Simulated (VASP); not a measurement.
Here is a VASP 6.6.1 calculation.

File INCAR:

```
PREC = Accurate
ENCUT = 520
EDIFF = 1E-7
ISMEAR = 0
SIGMA = 0.1
LREAL = F
LASPH = T
NELM = 100
ALGO = Normal
ISIF = 2
LWAVE = F
LCHARG = F
GGA = PS
NBANDS = 14
```

Contents of KPOINTS:

```
regular mesh
0
Gamma
  14 14 14
```

The input POSCAR:

```
BeAl3
1.0
   -1.8672505442      1.9372578349      4.0693810799
    2.1364208270     -1.9372578349      4.2051013870
    1.8672505442      1.9372578349     -4.0693810799
Be Al
1 3
Direct
   -0.0166635453      0.0000000000     -0.0166635453
    0.7442287244      0.2528996094      0.5081846886
    0.2552850792      0.7471003906      0.4913291150
    0.5171497417      0.5000000000      0.0171497417
```

Potentials or basis: VASP PAW PBE potentials, release 64 (Be, Al).

Run with:

```sh
$ cat potpaw_PBE.64/Be/POTCAR potpaw_PBE.64/Al/POTCAR > POTCAR
$ mpirun -np 1 vasp_std > vasp.out
```

Problem. Predict the largest force.

Solution. 0.441 eV/Å.

Problem. Estimate the band gap on the k mesh.

Solution. Zero (an odd number of electrons rules out a gap without spin polarisation).

Problem. Estimate the pressure.

Solution. -7.1 GPa.

Forces in eV/Å, atoms in the order of the input:
```
Be   0.000  0.134  0.000
Al  -0.430  0.056  0.084
Al   0.430  0.056 -0.084
Al   0.000 -0.245  0.000
```

Caveat: the cell differs from its parent crystal (strained and its atoms moved); the cell stands under tension; the PAW data sets were made with another functional, which shifts forces and pressure a little.

Run time: the PBEsol single point behind this (4 atoms in its input) took 9.3 min on one MPI rank of Intel Xeon Platinum 8259CL (Skylake/Cascade Lake). The host was shared with other jobs.
